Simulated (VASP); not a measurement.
# NiO2 (P-3m1) in VASP: a series of runs

Runs on NiO2. Level: LDA. Tasks: single point.

Everything below comes from runs of VASP 6.6.1. Logs are shortened: lines on timing, memory, paths and dates and some standing lists are left out, and cuts for length are marked.

**1. The cell of the first run**

The structure is trigonal, space group P-3m1 (No. 164). The conventional cell has a = 2.763 Å, b = 2.763 Å, c = 4.206 Å, α = 90.00°, β = 90.00°, γ = 120.00°. Within 2.5 Å of Ni (site symmetry -3m) lie 6 O at 1.87 Å. Within 2.6 Å of O (site symmetry 3m) lie 3 Ni at 1.87 Å and 3 O at 2.51 Å.

**2. Single point, LDA**

The input, INCAR:

```
SYSTEM = NiO2
PREC = Accurate ; ENCUT = 700
EDIFF = 1E-6 ; ISMEAR = 0
SIGMA = 0.05 ; LREAL = .FALSE.
LASPH = .TRUE. ; NELM = 120
ALGO = Normal ; ISIF = 2
LWAVE = .FALSE. ; LCHARG = .TRUE.
LELF = .TRUE. ; LVHAR = .TRUE.
NBANDS = 22 ; GGA_COMPAT = .FALSE.
```

The input, KPOINTS:

```
regular mesh
0
G
  12 12 6
  0 0 0
```

The input, POSCAR:

```
NiO2
1.0
    2.7627792314      0.0000000000      0.0000000000
   -1.3813896157      2.3926369995      0.0000000000
    0.0000000000      0.0000000000      4.2061363981
Ni O
1 2
Direct
    0.0000000000      0.0000000000      0.5000000000
    0.6666666667      0.3333333333      0.7305104846
    0.3333333333      0.6666666667      0.2694895154
```

Potentials or basis: VASP PAW LDA potentials, release 64 (Ni_sv_GW, O).

The run is started by

```bash
cat potpaw_LDA.64/Ni_sv_GW/POTCAR potpaw_LDA.64/O/POTCAR > POTCAR
mpirun -np 1 vasp_std > vasp.out
```

OUTCAR:

```text
SYSTEM = NiO2
   PREC = Accurate
   ENCUT = 700
   EDIFF = 1E-6
   ISMEAR = 0
   LREAL = .FALSE.
   LASPH = .TRUE.
   NELM = 120
   ISIF = 2

 ion  position               nearest neighbor table
   1  0.000  0.000  0.500-   2 1.87   3 1.87   2 1.87   3 1.87   2 1.87   3 1.87
   2  0.667  0.333  0.731-   1 1.87   1 1.87   1 1.87
   3  0.333  0.667  0.269-   1 1.87   1 1.87   1 1.87

  LATTYP: Found a hexagonal cell.
 ALAT       =     2.7627792314
 C/A-ratio  =     1.5224294255

  Lattice vectors:

 A1 = (   2.7627792314,   0.0000000000,   0.0000000000)
 A2 = (  -1.3813896157,   2.3926369995,   0.0000000000)
 A3 = (   0.0000000000,   0.0000000000,   4.2061363981)

Analysis of symmetry for initial positions (statically):
=====================================================================
 Subroutine PRICEL returns:
 Original cell was already a primitive cell.

 Routine SETGRP: Setting up the symmetry group for a
 hexagonal supercell.

 Subroutine GETGRP returns: Found 12 space group operations
 (whereof 12 operations were pure point group operations)
 out of a pool of 24 trial point group operations.

The static configuration has the point symmetry D_3d.

Analysis of symmetry for dynamics (positions and initial velocities):
=====================================================================
 Subroutine PRICEL returns:
 Original cell was already a primitive cell.

 Routine SETGRP: Setting up the symmetry group for a
 hexagonal supercell.

 Subroutine GETGRP returns: Found 12 space group operations
 (whereof 12 operations were pure point group operations)
 out of a pool of 24 trial point group operations.

The dynamic configuration has the point symmetry D_3d.

 Subroutine INISYM returns: Found 12 space group operations
 (whereof 12 operations are pure point group operations),
 and found     1 'primitive' translations

----------------------------------------------------------------------------------------

                                     Primitive cell

  volume of cell :      27.8039

  direct lattice vectors                    reciprocal lattice vectors
     2.762779231  0.000000000  0.000000000     0.361954364  0.208974450  0.000000000
    -1.381389616  2.392637000  0.000000000     0.000000000  0.417948899  0.000000000
     0.000000000  0.000000000  4.206136398     0.000000000  0.000000000  0.237747877

  length of vectors
     2.762779231  2.762779231  4.206136398     0.417948899  0.417948899  0.237747877

  position of ions in fractional coordinates (direct lattice)
     0.000000000  0.000000000  0.500000000
     0.666666667  0.333333333  0.730510485
     0.333333333  0.666666667  0.269489515

  ion indices of the primitive-cell ions
   primitive index   ion index
                 1           1
                 2           2
                 3           3

----------------------------------------------------------------------------------------

 KPOINTS: regular mesh

Automatic generation of k-mesh.
 Grid dimensions read from file:
 generate k-points for:   12   12    6

 Generating k-lattice:

  Cartesian coordinates                     Fractional coordinates (reciprocal lattice)
     0.030162864  0.017414537  0.000000000     0.083333333  0.000000000  0.000000000
     0.000000000  0.034829075  0.000000000     0.000000000  0.083333333  0.000000000
     0.000000000  0.000000000  0.039624646     0.000000000  0.000000000  0.166666667

  Length of vectors
     0.034829075  0.034829075  0.039624646

  Shift w.r.t. Gamma in fractional coordinates (k-lattice)
     0.000000000  0.000000000  0.000000000

 Subroutine IBZKPT returns following result:
 ===========================================

 Found    100 irreducible k-points:

 Following reciprocal coordinates:
            Coordinates               Weight
  0.000000  0.000000  0.000000      1.000000
  0.083333  0.000000  0.000000      6.000000
  0.166667  0.000000  0.000000      6.000000
  0.250000  0.000000  0.000000      6.000000
  0.333333  0.000000  0.000000      6.000000
  0.416667  0.000000  0.000000      6.000000
[... 16 lines left out ...]
  0.166667  0.000000  0.166667      6.000000
  0.000000  0.166667  0.166667      6.000000
 [... further k-points ...]
   k-points           NKPTS =    100   k-points in BZ     NKDIM =    100   number of bands    NBANDS=     22
   number of dos      NEDOS =    301   number of ions     NIONS =      3
   total plane-waves  NPLWV =  20736
   dimension x,y,z NGX =    24 NGY =   24 NGZ =   36
   dimension x,y,z NGXF=    48 NGYF=   48 NGZF=   72
   ions per type =               1   2
   NGX,Y,Z   is equivalent  to a cutoff of  14.44, 14.44, 14.23 a.u.
   NGXF,Y,Z  is equivalent  to a cutoff of  28.88, 28.88, 28.46 a.u.
 SYSTEM =  NiO2
   PREC   = accura    normal or accurate (medium, high low for compatibility)
   ISTART =      0    job   : 0-new  1-cont  2-samecut
   ICHARG =      2    charge: 1-file 2-atom 10-const
   ISPIN  =      1    spin polarized calculation?
   LNONCOLLINEAR =      F non collinear calculations
   LSORBIT =      F    spin-orbit coupling
   LASPH  =      T    aspherical Exc in radial PAW
   ENCUT  =  700.0 eV  51.45 Ry    7.17 a.u.   5.96  5.96  9.07*2*pi/ulx,y,z
   NELM   =    120;   NELMIN=  2; NELMDL= -5     # of ELM steps
   EDIFF  = 0.1E-05   stopping-criterion for ELM
   LREAL  =      F    real-space projection
   EDIFFG = 0.1E-04   stopping-criterion for IOM
   NSW    =      0    number of steps for IOM
   IBRION =     -1    ionic relax: 0-MD 1-quasi-New 2-CG
   NFREE  =      0    steps in history (QN), initial steepest desc. (CG)
   ISIF   =      2    stress and relaxation
   ISYM   =      2    0-nonsym 1-usesym 2-fastsym
   POTIM  = 0.5000    time-step for ionic-motion
   TEBEG  =    0.0;   TEEND  =   0.0 temperature during run
   PSTRESS=    0.0 pullay stress
   NELECT =      30.0000    total number of electrons
   NUPDOWN=      -1.0000    fix difference up-down
   EMIN   =  10.00;   EMAX   =-10.00  energy-range for DOS
   EFERMI =   0.00;   METHOD = LEGACY
   ISMEAR =     0;   SIGMA  =   0.05  broadening in eV -4-tet -1-fermi 0-gaus
   EFERMI_NEDOS =   21; number of points for ismear=-14 and -15
   IALGO  =     38    algorithm
   IMIX   =      4    mixing-type and parameters
     AMIX     =   0.40;   BMIX     =  1.00
     AMIX_MAG =   1.60;   BMIX_MAG =  1.00
  volume/ion in A,a.u.               =       9.27        62.54
  Fermi-wavevector in a.u.,A,eV,Ry     =   1.679113  3.173063 38.360522  2.819419
  Thomas-Fermi vector in A             =   2.763082
   LORBIT       =      0    0 simple, 1 ext, 2 COOP (PROOUT), +10 PAW based schemes
   GGA     = CA    functional components
   LHFCALC =     F    Hartree Fock is set to
   AEXX    =    0.0000 exact exchange contribution
   IVDW    =     0    specifies the selected vdW correction
   LEPSILON=     F    determine dielectric tensor
   LRPA    =     F    only Hartree local field effects (RPA)
 non-spin polarized calculation
 Gauss-broadening in eV      SIGMA  =   0.05
  energy-cutoff  :      700.00
  volume of cell :       27.80
 maximum number of plane-waves:      1188
   NGX = 11   NGY = 11   NGZ = 19

 number of electron      29.9999995 magnetization

 Free energy of the ion-electron system (eV)
  ---------------------------------------------------
  ext. energy  EPLUGINS =         0.00000000
  ---------------------------------------------------
  free energy    TOTEN  =       -21.05778765 eV

  energy without entropy =      -21.05778765  energy(sigma->0) =      -21.05778765

 E-fermi :   3.7175     XC(G=0): -12.5488

 val. band max:        3.3551612367   @ k =   0.0833   0.0833   0.5000
 cond. band min:       4.0237028765   @ k =   0.2500   0.0000   0.3333
 fundamental gap:      0.6685416398
 Fermi energy:         3.7175067530

 k-point     1 :       0.0000    0.0000    0.0000
  band No.  band energies     occupation
      1     -99.9531      2.00000
      2     -60.9703      2.00000
      3     -60.9703      2.00000
      4     -60.7703      2.00000
      5     -16.4695      2.00000
      6     -13.6974      2.00000
[... 14 lines left out ...]
     21      23.0809      0.00000
     22      23.0809      0.00000

 k-point     2 :       0.0833    0.0000    0.0000
  band No.  band energies     occupation
      1     -99.9527      2.00000
      2     -60.9744      2.00000
      3     -60.9712      2.00000
      4     -60.7697      2.00000
      5     -16.3697      2.00000
      6     -13.7059      2.00000
[... 14 lines left out ...]
     21      22.1447      0.00000
     22      23.2957      0.00000

 k-point     3 :       0.1667    0.0000    0.0000
  band No.  band energies     occupation
      1     -99.9515      2.00000
      2     -60.9857      2.00000
      3     -60.9739      2.00000
      4     -60.7681      2.00000
      5     -16.0839      2.00000
      6     -13.7336      2.00000
[... 14 lines left out ...]
     21      20.5176      0.00000
     22      23.9252      0.00000

 k-point     4 :       0.2500    0.0000    0.0000
  band No.  band energies     occupation
      1     -99.9503      2.00000
      2     -61.0012      2.00000
      3     -60.9777      2.00000
      4     -60.7659      2.00000
      5     -15.6545      2.00000
      6     -13.7865      2.00000
[... 14 lines left out ...]
     21      19.3781      0.00000
     22      22.5720      0.00000

 k-point     5 :       0.3333    0.0000    0.0000
  band No.  band energies     occupation
      1     -99.9488      2.00000
      2     -61.0165      2.00000
      3     -60.9814      2.00000
      4     -60.7637      2.00000
      5     -15.1530      2.00000
      6     -13.8761      2.00000
[... 14 lines left out ...]
     21      19.0386      0.00000
     22      21.5722      0.00000

 k-point     6 :       0.4167    0.0000    0.0000
  band No.  band energies     occupation
      1     -99.9478      2.00000
      2     -61.0277      2.00000
      3     -60.9842      2.00000
      4     -60.7621      2.00000
      5     -14.6747      2.00000
      6     -14.0240      2.00000
[... 14 lines left out ...]
     21      19.3223      0.00000
     22      21.1542      0.00000

 k-point     7 :       0.5000    0.0000    0.0000
  band No.  band energies     occupation
      1     -99.9475      2.00000
      2     -61.0318      2.00000
      3     -60.9852      2.00000
      4     -60.7615      2.00000
      5     -14.3615      2.00000
      6     -14.2087      2.00000
[... 324 lines left out ...]
      6     -13.8284      2.00000
[... 14 lines left out ...]
     21      23.0838      0.00000
     22      23.0838      0.00000

 k-point    21 :       0.0833    0.0000    0.1667
  band No.  band energies     occupation
      1     -99.9528      2.00000
      2     -60.9744      2.00000
      3     -60.9713      2.00000
      4     -60.7699      2.00000
      5     -16.2991      2.00000
      6     -13.8301      2.00000
[... 14 lines left out ...]
     21      22.1595      0.00000
     22      23.3509      0.00000

 k-point    22 :       0.0000    0.0833    0.1667
  band No.  band energies     occupation
      1     -99.9528      2.00000
      2     -60.9744      2.00000
      3     -60.9713      2.00000
      4     -60.7699      2.00000
      5     -16.2985      2.00000
      6     -13.8315      2.00000
[... 14 lines left out ...]
     21      22.2492      0.00000
     22      23.2296      0.00000

 k-point    23 :       0.1667    0.0000    0.1667
  band No.  band energies     occupation
      1     -99.9518      2.00000
      2     -60.9857      2.00000
      3     -60.9740      2.00000
      4     -60.7682      2.00000
      5     -16.0190      2.00000
      6     -13.8365      2.00000
[... 14 lines left out ...]
     21      20.5997      0.00000
     22      23.9219      0.00000

 k-point    24 :       0.0000    0.1667    0.1667
  band No.  band energies     occupation
      1     -99.9518      2.00000
      2     -60.9857      2.00000
      3     -60.9740      2.00000
      4     -60.7682      2.00000
      5     -16.0141      2.00000
      6     -13.8464      2.00000
[... 14 lines left out ...]
     21      20.6971      0.00000
     22      23.7124      0.00000

 [... further k-points ...]

------------------------ aborting loop because EDIFF is reached ----------------------------------------

  FORCE on cell =-STRESS in cart. coord.  units (eV):
  Direction    XX          YY          ZZ          XY          YZ          ZX
  --------------------------------------------------------------------------------------
  -------------------------------------------------------------------------------------
  Total       -0.8857065     -0.8857065     -1.6966082      0.0000000      0.0000000      0.0000000
  in kB      -51.0380512    -51.0380512    -97.7655358      0.0000000      0.0000000      0.0000000
  external PRESSURE =     -66.6138794 kB  Pullay stress =       0.0000000 kB

 VOLUME and BASIS-vectors are now :
 -----------------------------------------------------------------------------
  energy-cutoff  :      700.00
  volume of cell :       27.80
      direct lattice vectors                 reciprocal lattice vectors
     2.762779231  0.000000000  0.000000000     0.361954364  0.208974450  0.000000000
    -1.381389616  2.392637000  0.000000000     0.000000000  0.417948899  0.000000000
     0.000000000  0.000000000  4.206136398     0.000000000  0.000000000  0.237747877

 POSITION                                       TOTAL-FORCE (eV/Angst)
 -----------------------------------------------------------------------------------
      0.00000      0.00000      2.10307        -0.000000      0.000000      0.000000
      1.38139      0.79755      3.07263        -0.000000      0.000000     -0.859553
     -0.00000      1.59509      1.13351         0.000000      0.000000      0.859553
 -----------------------------------------------------------------------------------
    total drift:                               -0.000000     -0.000000      0.000000

  FREE ENERGIE OF THE ION-ELECTRON SYSTEM (eV)
  ---------------------------------------------------
  free  energy   TOTEN  =       -21.0577876483 eV

  energy  without entropy=      -21.0577876483  energy(sigma->0) =      -21.05778765
```

Run time: 94 s. Hardware: 1 thread of Intel Xeon Platinum 8259CL at 2.50GHz (Skylake/Cascade Lake), shared host; peak memory 0.23 GiB.

What came out:

```yaml
Free_energy: -21.0578 eV
Pressure: -6.7 GPa
Largest_force: 0.860 eV/Å
Band_gap_on_the_k_mesh: 0.67 eV (least direct gap 0.84 eV)
```

Forces in eV/Å, atoms in the order of the input:
```
Ni   0.000  0.000  0.000
O    0.000  0.000 -0.860
O    0.000  0.000  0.860
```

Levels at points of the mesh, in eV from the valence-band top:
```
           k point  band 11  band 12  band 13  band 14  band 15  band 16  band 17  band 18  band 19  band 20
(0.00, 0.00, 0.00)    -2.32    -1.21    -1.21    -0.70    -0.51     1.95     1.95     7.88    10.83    16.67
(0.50, 0.00, 0.00)    -3.02    -2.86    -1.84    -1.84    -1.10     1.40     2.02    12.34    13.15    14.73
(0.00, 0.00, 0.50)    -2.33    -2.33    -1.34    -1.34    -0.16     2.09     2.09     9.98    10.31    16.08
(0.50, 0.00, 0.50)    -2.75    -1.92    -1.85    -1.56    -1.25     1.47     1.78    11.36    12.94    15.23
```

Caveat: the cell stands under tension; the run has no spin polarisation. A k mesh can miss the band edges.

[end of part 1 of 2]
